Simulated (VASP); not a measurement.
Wanted: the native input for a VASP 6.6.1 run.

| Property | Result |
| --- | --- |
| Task | single point |
| Functional | PBE |
| Potentials or basis | VASP PAW PBE potentials, release 64 (Ce, O) |
| Cutoff | 520 eV |
| k mesh | 11 × 11 × 11 |
| Occupations | fermi-dirac, width 0.0612256 eV |
| Spin | no spin polarisation |
| Dipole correction | no |
| Further INCAR settings | ALGO = Normal; EDIFF = 1e-07; NBANDS = 22 |

The structure of Ce2O (antifluorite type) lies in POSCAR:

```
Ce2O
1.0
    0.0000000000      2.9763249970      2.9763249970
    2.9763249970      0.0000000000      2.9763249970
    2.9763249970      2.9763249970      0.0000000000
Ce O
2 1
Direct
    0.2500000000      0.2500000000      0.2500000000
    0.7500000000      0.7500000000      0.7500000000
    0.0000000000      0.0000000000      0.0000000000
```

The input as run:

INCAR

```
ALGO = Normal
EDIFF = 1E-7
ENCUT = 520
GGA = PE
ISIF = 2
ISMEAR = -1
LASPH = T
LCHARG = F
LREAL = F
LWAVE = F
NBANDS = 22
NELM = 100
PREC = Accurate
SIGMA = 0.06122561905347299
```

KPOINTS

```
k-points
0
Gamma
  11 11 11
```

Potentials or basis: VASP PAW PBE potentials, release 64 (Ce, O).

The run is started by

```console
$ cat potpaw_PBE.64/Ce/POTCAR potpaw_PBE.64/O/POTCAR > POTCAR
$ mpirun -np 1 vasp_std > vasp.out
```

Results of the run:

```json
{
  "Pressure": "6.4 GPa",
  "Band gap on the k mesh": "zero (bands 15 and 16 overlap by 0.07 eV)"
}
```

Caveat: the cell stands under pressure; spin-orbit coupling is left out, which moves the levels of the heavy elements; the run has no spin polarisation; semilocal functionals describe open f shells poorly, which spoils levels, moments and volumes.

Wall time 2.6 min on 1 thread of AMD EPYC 7R43 64-Core Processor (Zen 3), on a shared host, peak memory 0.19 GiB.
